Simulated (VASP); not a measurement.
## Ti2Br3: single point with PBE

Crystal: Ti2Br3.

```
Ti Br
1.0
     3.35319    0.00000    0.00000
    -1.67659    2.90395    0.00000
     0.00000    0.00000   12.02635
Ti Br
2 3
Direct
  0.33333 0.66667 0.17579
  0.66667 0.33333 0.82421
  0.00000 0.00000 0.00000
  0.33333 0.66667 0.68144
  0.66667 0.33333 0.31856
```

```yaml
Program: VASP 6.6.1
Task: single point
Functional: PBE
Potentials_or_basis: VASP PAW PBE potentials, release 64 (Ti_sv, Br)
Cutoff: 500 eV
k_mesh: 12 × 12 × 4
Occupations: gaussian, width 0.1 eV
Spin: collinear spin
Starting_moments: "[0.43, 0.43, 0.0, 0.0, 0.0] μB"
```

```json
{"Pressure": "0.1 GPa", "Largest force": "0.013 eV/Å", "Net moment": "0.57 μB per cell", "Site moments": "Ti +0.19; Br +0.00, -0.01 (each value once) μB", "Valence electrons inside the program's atomic spheres": "Ti 10.18; Br 4.89, 4.92 (each value once)"}
```

Forces on the atoms (eV/Å):
```
Ti   0.000  0.000 -0.010
Ti   0.000  0.000  0.010
Br   0.000  0.000  0.000
Br   0.000  0.000 -0.013
Br   0.000  0.000  0.013
```

Levels at points of the mesh, in eV from the Fermi level:
Spin up:
```csv
k point,band 21,band 22,band 23,band 24,band 25,band 26
"(0.00, 0.00, 0.00)",-1.21,-0.47,0.30,0.30,0.41,0.41
"(0.50, 0.00, 0.00)",-1.39,-0.98,0.13,0.97,1.20,1.60
"(0.00, 0.00, 0.50)",-0.95,-0.63,0.30,0.30,0.41,0.41
"(0.50, 0.00, 0.50)",-1.36,-1.01,0.13,1.00,1.19,1.60
```
Spin down:
```
           k point  band 20  band 21  band 22  band 23  band 24  band 25
(0.00, 0.00, 0.00)    -2.57    -1.06    -0.33     0.51     0.51     0.63
(0.50, 0.00, 0.00)    -3.66    -1.20    -0.80     0.34     1.11     1.39
(0.00, 0.00, 0.50)    -2.58    -0.80    -0.50     0.51     0.51     0.63
(0.50, 0.00, 0.50)    -3.65    -1.17    -0.83     0.34     1.14     1.38
```

Wall time 22 min on 1 thread of Oxide Virtual Turin-like Processor (shared host), peak memory 0.46 GiB.

Caveat: a moment this small can come from the mesh or the smearing; this functional lacks dispersion, which binds layers or chains, so the pressure and a relaxed spacing across them are unreliable; semilocal functionals often make such compounds metallic where correlation or magnetic order opens a gap, which also shifts bond lengths.
